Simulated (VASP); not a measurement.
# HoSiI4 (F-43m) in VASP: a series of runs, part 3 of 3

VASP 6.6.1.

**5. Single point, PBE**

This run uses another cell than the first one, of 57.46 Å³/atom.

The input, INCAR:

```
ALGO = Normal ; EDIFF = 1E-6
ENCUT = 500 ; GGA = PE
GGA_COMPAT = F ; ISIF = 2
ISMEAR = 0 ; LASPH = T
LCHARG = F ; LMAXMIX = 6
LREAL = F ; LWAVE = F
NBANDS = 30 ; NELM = 200
PREC = Accurate ; SIGMA = 0.2
```

The input, KPOINTS:

```
k-points
0
Gamma
  3 3 3
```

The input, POSCAR:

```
HoSiI4
1.0
    0.0000000000      5.5653604833      5.5653604833
    5.5653604833      0.0000000000      5.5653604833
    5.5653604833      5.5653604833      0.0000000000
Ho Si I
1 1 4
Direct
    0.2500000000      0.2500000000      0.2500000000
    0.7500000000      0.7500000000      0.7500000000
    0.8823716717      0.8823716717      0.8823716717
    0.8823716717      0.8823716717      0.3528849849
    0.8823716717      0.3528849849      0.8823716717
    0.3528849849      0.8823716717      0.8823716717
```

Potentials or basis: VASP PAW PBE potentials, release 64 (Ho_3, Si, I), 4f in core.

Started as:

```bash
$ cat potpaw_PBE.64/Ho_3/POTCAR potpaw_PBE.64/Si/POTCAR potpaw_PBE.64/I/POTCAR > POTCAR
$ mpirun -np 1 vasp_std > vasp.out
```

OUTCAR:

```text
EDIFF = 1E-6
   ENCUT = 500
   GGA = PE
   ISIF = 2
   ISMEAR = 0
   LASPH = T
   LREAL = F
   NELM = 200
   PREC = Accurate

 ion  position               nearest neighbor table
   1  0.250  0.250  0.250-
   2  0.750  0.750  0.750-   4 2.55   5 2.55   6 2.55   3 2.55
   3  0.882  0.882  0.882-   2 2.55
   4  0.882  0.882  0.353-   2 2.55
   5  0.882  0.353  0.882-   2 2.55
   6  0.353  0.882  0.882-   2 2.55

  LATTYP: Found a face centered cubic cell.
 ALAT       =    11.1307209666

  Lattice vectors:

 A1 = (   0.0000000000,   5.5653604833,   5.5653604833)
 A2 = (   5.5653604833,   0.0000000000,   5.5653604833)
 A3 = (   5.5653604833,   5.5653604833,   0.0000000000)

Analysis of symmetry for initial positions (statically):
=====================================================================
 Subroutine PRICEL returns:
 Original cell was already a primitive cell.

 Routine SETGRP: Setting up the symmetry group for a
[... 155 lines left out ...]

 E-fermi :   1.8004     XC(G=0):  -6.4927

 val. band max:        1.4266859247   @ k =   0.3333   0.0000   0.0000
 cond. band min:       1.9057485317   @ k =   0.3333   0.3333   0.0000
 fundamental gap:      0.4790626069
 Fermi energy:         1.8003811167

 k-point     1 :       0.0000    0.0000    0.0000
  band No.  band energies     occupation
      1     -25.6427      2.00000
      2     -25.6427      2.00000
      3     -25.6427      2.00000
      4     -12.6362      2.00000
      5     -11.6099      2.00000
      6     -11.6099      2.00000
[... 121 lines left out ...]
     29       4.2818      0.00000
     30       4.4526      0.00000

------------------------ aborting loop because EDIFF is reached ----------------------------------------

  FORCE on cell =-STRESS in cart. coord.  units (eV):
  Direction    XX          YY          ZZ          XY          YZ          ZX
  --------------------------------------------------------------------------------------
  -------------------------------------------------------------------------------------
  Total        0.9530800      0.9530800      0.9530800      0.0000000      0.0000000      0.0000000
  in kB        4.4292484      4.4292484      4.4292484      0.0000000      0.0000000      0.0000000
  external PRESSURE =       4.4292484 kB  Pullay stress =       0.0000000 kB

 VOLUME and BASIS-vectors are now :
 -----------------------------------------------------------------------------
  energy-cutoff  :      500.00
  volume of cell :      344.75
      direct lattice vectors                 reciprocal lattice vectors
     0.000000000  5.565360483  5.565360483    -0.089841440  0.089841440  0.089841440
     5.565360483  0.000000000  5.565360483     0.089841440 -0.089841440  0.089841440
     5.565360483  5.565360483  0.000000000     0.089841440  0.089841440 -0.089841440

 POSITION                                       TOTAL-FORCE (eV/Angst)
 -----------------------------------------------------------------------------------
      2.78268      2.78268      2.78268         0.000000      0.000000     -0.000000
      8.34804      8.34804      8.34804         0.000000      0.000000     -0.000000
      9.82143      9.82143      9.82143        -0.076656     -0.076656     -0.076656
      6.87465      6.87465      9.82143         0.076656      0.076656     -0.076656
      6.87465      9.82143      6.87465         0.076656     -0.076656      0.076656
      9.82143      6.87465      6.87465        -0.076656      0.076656      0.076656
 -----------------------------------------------------------------------------------
    total drift:                                0.000000      0.000000      0.000000

  FREE ENERGIE OF THE ION-ELECTRON SYSTEM (eV)
  ---------------------------------------------------
  free  energy   TOTEN  =       -14.5829394754 eV

  energy  without entropy=      -14.4898147020  energy(sigma->0) =      -14.53637709
```

OSZICAR:

```text
N       E                     dE             d eps       ncg     rms          rms(c)
DAV:   1     0.283863927595E+03    0.28386E+03   -0.14029E+04   240   0.102E+03
DAV:   2     0.249334716689E+02   -0.25893E+03   -0.24640E+03   402   0.290E+02
DAV:   3    -0.134721787348E+02   -0.38406E+02   -0.37711E+02   368   0.842E+01
DAV:   4    -0.155869637933E+02   -0.21148E+01   -0.20927E+01   312   0.190E+01
DAV:   5    -0.157525986393E+02   -0.16563E+00   -0.16157E+00   428   0.768E+00    0.115E+01
DAV:   6    -0.147651454464E+02    0.98745E+00   -0.16127E+00   386   0.310E+00    0.641E+00
DAV:   7    -0.147191584430E+02    0.45987E-01   -0.26931E+00   408   0.295E+00    0.231E+00
DAV:   8    -0.146321180886E+02    0.87040E-01   -0.14888E-01   326   0.990E-01    0.190E+00
DAV:   9    -0.146031437389E+02    0.28974E-01   -0.44444E-02   400   0.775E-01    0.766E-01
DAV:  10    -0.145862899253E+02    0.16854E-01   -0.23833E-02   392   0.424E-01    0.328E-01
DAV:  11    -0.145855030271E+02    0.78690E-03   -0.13849E-03   278   0.119E-01    0.282E-01
DAV:  12    -0.145830588101E+02    0.24442E-02   -0.44582E-03   400   0.172E-01    0.675E-02
DAV:  13    -0.145829981540E+02    0.60656E-04   -0.33380E-04   310   0.554E-02    0.547E-02
DAV:  14    -0.145829534453E+02    0.44709E-04   -0.62304E-05   384   0.196E-02    0.229E-02
DAV:  15    -0.145829453780E+02    0.80674E-05   -0.11887E-04   356   0.248E-02    0.151E-02
DAV:  16    -0.145829409848E+02    0.43931E-05   -0.95026E-06   248   0.838E-03    0.715E-03
DAV:  17    -0.145829395178E+02    0.14670E-05   -0.34442E-06   260   0.844E-03    0.170E-03
DAV:  18    -0.145829394754E+02    0.42451E-07   -0.24652E-07   174   0.431E-03
   1 F= -.14582939E+02 E0= -.14536377E+02  d E =-.931248E-01
```

It took 59 s on 1 thread of Intel Xeon 6975P-C (Granite Rapids), shared host; peak memory 0.48 GiB.

Results:

- Free energy: -14.5829 eV
- Pressure: 0.4 GPa
- Largest force: 0.133 eV/Å
- Band gap on the k mesh: zero (an odd number of electrons rules out a gap without spin polarisation)

Forces in eV/Å, atoms in the order of the input:
```
Ho   0.000  0.000  0.000
Si   0.000  0.000  0.000
I   -0.077 -0.077 -0.077
I    0.077  0.077 -0.077
I    0.077 -0.077  0.077
I   -0.077  0.077  0.077
```

Caveat: spin-orbit coupling is left out, which moves the levels of the heavy elements; the 4f electrons are frozen in the core, so they carry no moment and show no levels; an odd number of electrons without spin polarisation forces a metal; a magnetic or distorted state may lie lower; the run has no spin polarisation. Spin polarisation is off, so any magnetic state and its effect on volume and gap are missing.

**6. Relaxation of cell and atoms, PBE**

The input, INCAR:

```
PREC     = Accurate       # precision mode
ENCUT    = 500            # plane-wave cutoff, eV
EDIFF    = 1E-7           # SCF threshold, eV
ISMEAR   = 0              # smearing method
SIGMA    = 0.2            # smearing width, eV
LREAL    = F              # projectors in reciprocal space
LASPH    = T              # aspherical terms in the spheres
NELM     = 200            # most SCF steps
ALGO     = Normal         # electronic algorithm
ISIF     = 3              # what is computed and relaxed
LWAVE    = F              # write WAVECAR
LCHARG   = F              # write CHGCAR
GGA      = PE             # functional
IBRION   = 2              # ionic algorithm
NSW      = 36             # ionic steps
EDIFFG   = -0.08          # ionic threshold
GGA_COMPAT= F            
NELMIN   = 4            
LMAXMIX  = 6              # l up to which the mixer works
```

The input, KPOINTS:

```
Automatic mesh
0
Gamma
  3 3 3
```

The input, POSCAR:

```
HoSiI4
1.0
    0.0000000000      4.7056036700      4.7056036700
    4.7056036700      0.0000000000      4.7056036700
    4.7056036700      4.7056036700      0.0000000000
Ho Si I
1 1 4
Direct
    0.0000000000      0.0000000000      0.0000000000
    0.2500000000      0.2500000000      0.2500000000
    0.1250000000      0.6250000000      0.6250000000
    0.6250000000      0.6250000000      0.6250000000
    0.6250000000      0.1250000000      0.6250000000
    0.6250000000      0.6250000000      0.1250000000
```

Potentials or basis: VASP PAW PBE potentials, release 64 (Ho_3, Si, I), 4f in core.

Started as:

```bash
$ cat potpaw_PBE.64/Ho_3/POTCAR potpaw_PBE.64/Si/POTCAR potpaw_PBE.64/I/POTCAR > POTCAR
$ mpirun -np 1 vasp_std > vasp.out
```

Wall time 31 s (1 thread of Intel Xeon 6975P-C (Granite Rapids), shared host); peak memory 0.34 GiB.

The run converged. Its results:

```yaml
Free_energy: -11.6003 eV
Pressure_after_relaxing: 0.1 GPa
Band_gap_on_the_k_mesh: zero (an odd number of electrons rules out a gap without spin polarisation)
```

Final structure:
```yaml
crystal:
  lattice:
    - [0.00000, 4.70560, 4.70560]
    - [4.70560, 0.00000, 4.70560]
    - [4.70560, 4.70560, 0.00000]
  atoms:
    - { symbol: Ho, position: [0.00000, 0.00000, 0.00000] }
    - { symbol: Si, position: [0.25000, 0.25000, 0.25000] }
    - { symbol: I, position: [0.12500, 0.62500, 0.62500] }
    - { symbol: I, position: [0.62500, 0.62500, 0.62500] }
    - { symbol: I, position: [0.62500, 0.12500, 0.62500] }
    - { symbol: I, position: [0.62500, 0.62500, 0.12500] }
```

Levels at points of the mesh, in eV from the Fermi level:
```
           k point  band 17  band 18  band 19  band 20  band 21  band 22  band 23  band 24
(0.00, 0.00, 0.00)    -0.52    -0.50    -0.50    -0.50    -0.14     0.46     0.46     0.46
```

Caveat: the k points lie up to 0.39 Å⁻¹ apart in the final cell, too coarse for converged energies and pressures of a metal; the relaxation stopped at its first step, so nothing moved; spin-orbit coupling is left out, which moves the levels of the heavy elements; the 4f electrons are frozen in the core, so they carry no moment and show no levels; an odd number of electrons without spin polarisation forces a metal; a magnetic or distorted state may lie lower; the run has no spin polarisation. Spin polarisation is off, so any magnetic state and its effect on volume and gap are missing.

**7. Overview**

| task | cell | gap on the mesh (eV) | pressure (GPa) | largest force (eV/Å) |
| --- | --- | --- | --- | --- |
| single point | a = 6.655 Å, angles 60.0°, 6 atoms, atomic positions A | none | 0.1 | - |
| single point | a = 6.668 Å, angles 60.0°, 6 atoms, atomic positions A | none | 0.0 | 0.08 |
| single point | a = 6.735 Å, angles 60.0°, 6 atoms, atomic positions A | none | -0.7 | 0.03 |
| single point | a = 7.871 Å, angles 60.0°, 6 atoms, atomic positions B | none | 0.4 | 0.13 |
| relaxation of cell and atoms | relaxed from a = 6.655 Å, angles 60.0°, 6 atoms, atomic positions A | none | 0.1 | - |

Alike in all rows: level PBE; potentials or basis VASP PAW PBE potentials, release 64 (Ho_3, Si, I), 4f in core; no spin polarisation; k mesh 3 × 3 × 3; cutoff (eV) 500; smearing gaussian 0.2 eV.

Caveats: some runs use coarse meshes; spin-orbit coupling is left out, which moves the levels of the heavy elements; the 4f electrons are frozen in the core, so they carry no moment and show no levels; an odd number of electrons without spin polarisation forces a metal; a magnetic or distorted state may lie lower; the run has no spin polarisation; the relaxation stopped at its first step, so nothing moved (at least some runs).

Absolute energies hang on the potentials; compare differences alone.
